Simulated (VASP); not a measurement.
# BaF3 (I4/mmm) in VASP: single point with LDA

Aim: the single point of BaF3 with LDA.

Program: VASP 6.6.1. These are calculated values, not measurements. Logs are shortened: lines on timing, memory, paths and dates and some standing lists are left out, and cuts for length are marked.

## Step 1: The cell of the first run

It takes space group I4/mmm (No. 139, tetragonal). The conventional cell has a = 4.060 Å, b = 4.060 Å, c = 6.676 Å, α = 90.00°, β = 90.00°, γ = 90.00°. Within 3.5 Å of Ba (site symmetry 4/mmm) lie 14 F at 2.63 to 3.34 Å. F (site symmetry -4m2) has 4 Ba at 2.63 Å and 10 F at 2.63 to 3.34 Å within 3.5 Å. F (site symmetry 4/mmm) has 8 F at 2.63 Å and 6 Ba at 2.87 to 3.34 Å within 3.5 Å.

## Step 2: Single point, LDA

The input, INCAR:

```
SYSTEM = BaF3
  ALGO = Normal
  EDIFF = 1E-6
  ENCUT = 1350
  GGA_COMPAT = .FALSE.
  ISIF = 2
  ISMEAR = -1
  LASPH = .TRUE.
  LCHARG = .TRUE.
  LELF = .TRUE.
  LREAL = .FALSE.
  LVHAR = .TRUE.
  LWAVE = .FALSE.
  NBANDS = 24
  NELM = 120
  PREC = Accurate
  SIGMA = 0.05
```

The input, KPOINTS:

```
k-points
0
G
  8 8 8
  0 0 0
```

The input, POSCAR:

```
BaF3
1.0
   -2.0298833474      2.0298833474      3.3379618802
    2.0298833474     -2.0298833474      3.3379618802
    2.0298833474      2.0298833474     -3.3379618802
Ba F
1 3
Direct
    0.0000000000      0.0000000000      0.0000000000
    0.7500000000      0.2500000000      0.5000000000
    0.2500000000      0.7500000000      0.5000000000
    0.5000000000      0.5000000000      0.0000000000
```

Potentials or basis: VASP PAW LDA potentials, release 64 (Ba_sv, F_h).

The run is started by

```
cat potpaw_LDA.64/Ba_sv/POTCAR potpaw_LDA.64/F_h/POTCAR > POTCAR
mpirun -np 1 vasp_std > vasp.out
```

OUTCAR:

```text
SYSTEM = BaF3
   EDIFF = 1E-6
   ENCUT = 1350
   ISIF = 2
   ISMEAR = -1
   LASPH = .TRUE.
   LREAL = .FALSE.
   NELM = 120
   PREC = Accurate

 ion  position               nearest neighbor table
   1  0.000  0.000  0.000-   2 2.63   3 2.63   2 2.63   3 2.63   2 2.63   3 2.63   2 2.63   3 2.63
                             4 2.87   4 2.87   4 2.87   4 2.87
   2  0.750  0.250  0.500-   1 2.63   1 2.63   1 2.63   1 2.63
   3  0.250  0.750  0.500-   1 2.63   1 2.63   1 2.63   1 2.63
   4  0.500  0.500  0.000-   1 2.87   1 2.87   1 2.87   1 2.87

  LATTYP: Found a body centered tetragonal cell.
 ALAT       =     4.0597666948
 C/A-ratio  =     1.6444106921

  Lattice vectors:

 A1 = (  -2.0298833474,   2.0298833474,   3.3379618802)
 A2 = (   2.0298833474,  -2.0298833474,   3.3379618802)
 A3 = (   2.0298833474,   2.0298833474,  -3.3379618802)

Analysis of symmetry for initial positions (statically):
=====================================================================
 Subroutine PRICEL returns:
 Original cell was already a primitive cell.

 Routine SETGRP: Setting up the symmetry group for a
 body centered tetragonal supercell.

 Subroutine GETGRP returns: Found 16 space group operations
 (whereof 16 operations were pure point group operations)
 out of a pool of 16 trial point group operations.

The static configuration has the point symmetry D_4h.

Analysis of symmetry for dynamics (positions and initial velocities):
=====================================================================
 Subroutine PRICEL returns:
 Original cell was already a primitive cell.

 Routine SETGRP: Setting up the symmetry group for a
 body centered tetragonal supercell.

 Subroutine GETGRP returns: Found 16 space group operations
 (whereof 16 operations were pure point group operations)
 out of a pool of 16 trial point group operations.

The dynamic configuration has the point symmetry D_4h.

 Subroutine INISYM returns: Found 16 space group operations
 (whereof 16 operations are pure point group operations),
 and found     1 'primitive' translations

----------------------------------------------------------------------------------------

                                     Primitive cell

  volume of cell :      55.0153

  direct lattice vectors                    reciprocal lattice vectors
    -2.029883347  2.029883347  3.337961880     0.000000000  0.246319573  0.149792004
     2.029883347 -2.029883347  3.337961880     0.246319573  0.000000000  0.149792004
     2.029883347  2.029883347 -3.337961880     0.246319573  0.246319573  0.000000000

  length of vectors
     4.402594953  4.402594953  4.402594953     0.288289744  0.288289744  0.348348481

  position of ions in fractional coordinates (direct lattice)
     0.000000000  0.000000000  0.000000000
     0.750000000  0.250000000  0.500000000
     0.250000000  0.750000000  0.500000000
     0.500000000  0.500000000  0.000000000

  ion indices of the primitive-cell ions
   primitive index   ion index
                 1           1
                 2           2
                 3           3
                 4           4

----------------------------------------------------------------------------------------

 KPOINTS: k-points

Automatic generation of k-mesh.
 Grid dimensions read from file:
 generate k-points for:    8    8    8

 Generating k-lattice:

  Cartesian coordinates                     Fractional coordinates (reciprocal lattice)
     0.000000000  0.030789947  0.018724001     0.125000000 -0.000000000  0.000000000
     0.030789947  0.000000000  0.018724001    -0.000000000  0.125000000  0.000000000
     0.030789947  0.030789947  0.000000000     0.000000000  0.000000000  0.125000000

  Length of vectors
     0.036036218  0.036036218  0.043543560

  Shift w.r.t. Gamma in fractional coordinates (k-lattice)
     0.000000000  0.000000000  0.000000000

 Subroutine IBZKPT returns following result:
 ===========================================

 Found     59 irreducible k-points:

 Following reciprocal coordinates:
            Coordinates               Weight
  0.000000  0.000000  0.000000      1.000000
  0.125000 -0.000000  0.000000      8.000000
  0.250000 -0.000000  0.000000      8.000000
  0.375000 -0.000000  0.000000      8.000000
  0.500000 -0.000000  0.000000      4.000000
  0.125000  0.125000  0.000000      8.000000
[... 16 lines left out ...]
  0.250000  0.125000  0.125000     16.000000
  0.375000  0.125000  0.125000      8.000000
 [... further k-points ...]
   k-points           NKPTS =     59   k-points in BZ     NKDIM =     59   number of bands    NBANDS=     24
   number of dos      NEDOS =    301   number of ions     NIONS =      4
   total plane-waves  NPLWV = 157464
   dimension x,y,z NGX =    54 NGY =   54 NGZ =   54
   dimension x,y,z NGXF=   108 NGYF=  108 NGZF=  108
   ions per type =               1   3
   NGX,Y,Z   is equivalent  to a cutoff of  20.39, 20.39, 20.39 a.u.
   NGXF,Y,Z  is equivalent  to a cutoff of  40.78, 40.78, 40.78 a.u.
 SYSTEM =  BaF3
   PREC   = accura    normal or accurate (medium, high low for compatibility)
   ISTART =      0    job   : 0-new  1-cont  2-samecut
   ICHARG =      2    charge: 1-file 2-atom 10-const
   ISPIN  =      1    spin polarized calculation?
   LNONCOLLINEAR =      F non collinear calculations
   LSORBIT =      F    spin-orbit coupling
   LASPH  =      T    aspherical Exc in radial PAW
   ENCUT  = 1350.0 eV  99.22 Ry    9.96 a.u.  13.19 13.19 13.19*2*pi/ulx,y,z
   NELM   =    120;   NELMIN=  2; NELMDL= -5     # of ELM steps
   EDIFF  = 0.1E-05   stopping-criterion for ELM
   LREAL  =      F    real-space projection
   EDIFFG = 0.1E-04   stopping-criterion for IOM
   NSW    =      0    number of steps for IOM
   IBRION =     -1    ionic relax: 0-MD 1-quasi-New 2-CG
   NFREE  =      0    steps in history (QN), initial steepest desc. (CG)
   ISIF   =      2    stress and relaxation
   ISYM   =      2    0-nonsym 1-usesym 2-fastsym
   POTIM  = 0.5000    time-step for ionic-motion
   TEBEG  =    0.0;   TEEND  =   0.0 temperature during run
   PSTRESS=    0.0 pullay stress
   NELECT =      31.0000    total number of electrons
   NUPDOWN=      -1.0000    fix difference up-down
   EMIN   =  10.00;   EMAX   =-10.00  energy-range for DOS
   EFERMI =   0.00;   METHOD = LEGACY
   ISMEAR =    -1;   SIGMA  =   0.05  broadening in eV -4-tet -1-fermi 0-gaus
   EFERMI_NEDOS =   21; number of points for ismear=-14 and -15
   IALGO  =     38    algorithm
   IMIX   =      4    mixing-type and parameters
     AMIX     =   0.40;   BMIX     =  1.00
     AMIX_MAG =   1.60;   BMIX_MAG =  1.00
  volume/ion in A,a.u.               =      13.75        92.82
  Fermi-wavevector in a.u.,A,eV,Ry     =   1.352179  2.555248 24.876733  1.828388
  Thomas-Fermi vector in A             =   2.479539
   LORBIT       =      0    0 simple, 1 ext, 2 COOP (PROOUT), +10 PAW based schemes
   GGA     = CA    functional components
   LHFCALC =     F    Hartree Fock is set to
   AEXX    =    0.0000 exact exchange contribution
   IVDW    =     0    specifies the selected vdW correction
   LEPSILON=     F    determine dielectric tensor
   LRPA    =     F    only Hartree local field effects (RPA)
 non-spin polarized calculation
  energy-cutoff  :     1350.00
  volume of cell :       55.02
 maximum number of plane-waves:      6226
 NGX is ok and might be reduce to    54

 number of electron      31.0000002 magnetization

 Free energy of the ion-electron system (eV)
  ---------------------------------------------------
  ext. energy  EPLUGINS =         0.00000000
  ---------------------------------------------------
  free energy    TOTEN  =       -20.48111255 eV

  energy without entropy =      -20.41969662  energy(sigma->0) =      -20.45040459

 E-fermi :  -0.9698     XC(G=0): -10.9869

 val. band max:       -0.9709147913   @ k =   0.3750   0.1250   0.0000
 cond. band min:      -0.9652818902   @ k =   0.5000   0.5000   0.1250
 fundamental gap:      0.0056329011
 Fermi energy:        -0.9698081546

 k-point     1 :       0.0000    0.0000    0.0000
  band No.  band energies     occupation
      1     -23.7732      2.00000
      2     -20.2568      2.00000
      3     -20.1428      2.00000
      4     -19.6904      2.00000
      5      -8.5406      2.00000
      6      -8.3635      2.00000
[... 16 lines left out ...]
     23      16.3779      0.00000
     24      19.0139      0.00000

 k-point     2 :       0.1250   -0.0000    0.0000
  band No.  band energies     occupation
      1     -23.7144      2.00000
      2     -20.3004      2.00000
      3     -20.1630      2.00000
      4     -19.7250      2.00000
      5      -8.5530      2.00000
      6      -8.4258      2.00000
[... 16 lines left out ...]
     23      16.3350      0.00000
     24      18.7097      0.00000

 k-point     3 :       0.2500   -0.0000    0.0000
  band No.  band energies     occupation
      1     -23.5614      2.00000
      2     -20.4266      2.00000
      3     -20.2041      2.00000
      4     -19.8093      2.00000
      5      -8.6170      2.00000
      6      -8.4978      2.00000
[... 16 lines left out ...]
     23      15.9633      0.00000
     24      18.3059      0.00000

 k-point     4 :       0.3750   -0.0000    0.0000
  band No.  band energies     occupation
      1     -23.3878      2.00000
      2     -20.5916      2.00000
      3     -20.2223      2.00000
      4     -19.9017      2.00000
      5      -8.7172      2.00000
      6      -8.4724      2.00000
[... 16 lines left out ...]
     23      15.2117      0.00000
     24      16.8868      0.00000

 k-point     5 :       0.5000   -0.0000    0.0000
  band No.  band energies     occupation
      1     -23.3079      2.00000
      2     -20.6723      2.00000
      3     -20.2209      2.00000
      4     -19.9456      2.00000
      5      -8.7572      2.00000
      6      -8.4448      2.00000
[... 16 lines left out ...]
     23      14.8043      0.00000
     24      15.6051      0.00000

 k-point     6 :       0.1250    0.1250    0.0000
  band No.  band energies     occupation
      1     -23.6300      2.00000
      2     -20.3550      2.00000
      3     -20.1894      2.00000
      4     -19.7876      2.00000
      5      -8.5677      2.00000
      6      -8.5434      2.00000
[... 16 lines left out ...]
     23      16.0728      0.00000
     24      18.7001      0.00000
[... 379 lines left out ...]
 k-point    21 :       0.5000    0.5000    0.0000
  band No.  band energies     occupation
      1     -23.1378      2.00000
      2     -20.5191      2.00000
      3     -20.3672      2.00000
      4     -20.1343      2.00000
      5      -9.3149      2.00000
      6      -8.9882      2.00000
[... 16 lines left out ...]
     23      15.2142      0.00000
     24      16.0930      0.00000

 k-point    22 :       0.1250    0.1250    0.1250
  band No.  band energies     occupation
      1     -23.4328      2.00000
      2     -20.4686      2.00000
      3     -20.2740      2.00000
      4     -19.8777      2.00000
      5      -8.8428      2.00000
      6      -8.7213      2.00000
[... 16 lines left out ...]
     23      15.9016      0.00000
     24      18.4294      0.00000

 k-point    23 :       0.2500    0.1250    0.1250
  band No.  band energies     occupation
      1     -23.2898      2.00000
      2     -20.5393      2.00000
      3     -20.3216      2.00000
      4     -19.9735      2.00000
      5      -8.8871      2.00000
      6      -8.7583      2.00000
[... 16 lines left out ...]
     23      15.5419      0.00000
     24      17.1167      0.00000

 k-point    24 :       0.3750    0.1250    0.1250
  band No.  band energies     occupation
      1     -23.2255      2.00000
      2     -20.5797      2.00000
      3     -20.3291      2.00000
      4     -20.0204      2.00000
      5      -8.8846      2.00000
      6      -8.6843      2.00000
[... 16 lines left out ...]
     23      14.8920      0.00000
     24      16.0148      0.00000

 [... further k-points ...]
[... 5 lines left out ...]
  --------------------------------------------------------------------------------------
  -------------------------------------------------------------------------------------
  Total        0.4711127      0.4711127      0.4999854      0.0000000      0.0000000     -0.0000000
  in kB       13.7199298     13.7199298     14.5607726      0.0000000      0.0000000     -0.0000000
  external PRESSURE =      14.0002107 kB  Pullay stress =       0.0000000 kB

 VOLUME and BASIS-vectors are now :
 -----------------------------------------------------------------------------
  energy-cutoff  :     1350.00
  volume of cell :       55.02
      direct lattice vectors                 reciprocal lattice vectors
    -2.029883347  2.029883347  3.337961880     0.000000000  0.246319573  0.149792004
     2.029883347 -2.029883347  3.337961880     0.246319573  0.000000000  0.149792004
     2.029883347  2.029883347 -3.337961880     0.246319573  0.246319573  0.000000000

 POSITION                                       TOTAL-FORCE (eV/Angst)
 -----------------------------------------------------------------------------------
      0.00000      0.00000      0.00000        -0.000000      0.000000     -0.000000
      0.00000      2.02988      1.66898         0.000000      0.000000      0.000000
      2.02988      0.00000      1.66898         0.000000     -0.000000     -0.000000
      0.00000      0.00000      3.33796        -0.000000      0.000000     -0.000000
 -----------------------------------------------------------------------------------
    total drift:                                0.000000      0.000000      0.000000

  FREE ENERGIE OF THE ION-ELECTRON SYSTEM (eV)
  ---------------------------------------------------
  free  energy   TOTEN  =       -20.4811125528 eV

  energy  without entropy=      -20.4196966174  energy(sigma->0) =      -20.45040459
```

Wall time 7.8 min (1 thread of AMD EPYC 7R43 (Zen 3), shared host); peak memory 0.45 GiB.

What came out:

* Free energy: -20.4811 eV
* Pressure: 1.4 GPa
* Band gap on the k mesh: zero (an odd number of electrons rules out a gap without spin polarisation)

Caveat: spin-orbit coupling is left out, which moves the levels of the heavy elements; an odd number of electrons without spin polarisation forces a metal; a magnetic or distorted state may lie lower.
